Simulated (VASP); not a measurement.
Wanted: the native input for a VASP 6.6.1 run.

```yaml
Task: single point
Functional: r2SCAN
Potentials_or_basis: VASP PAW PBE potentials, release 64 (Lu)
Cutoff: 520 eV
k_mesh: 13 × 13 × 13
Occupations: fermi-dirac, width 0.1 eV
Spin: no spin polarisation
Dipole_correction: no
Further_INCAR_settings: ALGO = Normal; EDIFF = 1e-07; NBANDS = 18
```

The system is Lu.

```
Lu
1.0
    -1.97455    1.97455    1.97455
     1.97455   -1.97455    1.97455
     1.97455    1.97455   -1.97455
Lu
1
Direct
  0.00000 0.00000 0.00000
```

This isn't the form of Lu at room conditions, which is hcp.

The input as run:

POSCAR

```
Lu
1.0
   -1.9745536730      1.9745536730      1.9745536730
    1.9745536730     -1.9745536730      1.9745536730
    1.9745536730      1.9745536730     -1.9745536730
Lu
1
Direct
    0.0000000000      0.0000000000      0.0000000000
```

INCAR.step1

```
SYSTEM = Lu
PREC = Accurate ; ENCUT = 520
ISMEAR = -1 ; SIGMA = 0.1
LREAL = .False. ; LASPH = .True.
NELM = 80 ; NBANDS = 18
GGA = PE ; ALGO = Normal
EDIFF = 1E-4 ; LWAVE = .True.
LCHARG = .False.
```

INCAR.step2

```
SYSTEM = Lu
PREC = Accurate ; ENCUT = 520
EDIFF = 1E-7 ; ISMEAR = -1
SIGMA = 0.1 ; LREAL = .False.
LASPH = .True. ; NELM = 80
ALGO = Normal ; ISIF = 2
LWAVE = .False. ; LCHARG = .False.
METAGGA = R2SCAN ; LMIXTAU = .True.
NBANDS = 18 ; ISTART = 1
```

KPOINTS

```
Automatic mesh
0
Gamma
  13 13 13
  0 0 0
```

Potentials or basis: VASP PAW PBE potentials, release 64 (Lu).

Command:

```bash
$ cat potpaw_PBE.64/Lu/POTCAR > POTCAR
$ cp INCAR.step1 INCAR
$ mpirun -np 1 vasp_std > vasp.out
$ cp INCAR.step2 INCAR
$ mpirun -np 1 vasp_std > vasp.out
```

It gave:

```json
{
 "Pressure": "-1.3 GPa",
 "Band gap on the k mesh": "zero (an odd number of electrons rules out a gap without spin polarisation)"
}
```

Caveat: the PAW data sets were made with another functional, which shifts forces and pressure a little; spin-orbit coupling is left out, which moves the levels of the heavy elements.

It took 6.2 min on 1 thread of Intel Xeon 8259CL, on a shared host, peak memory 0.21 GiB.
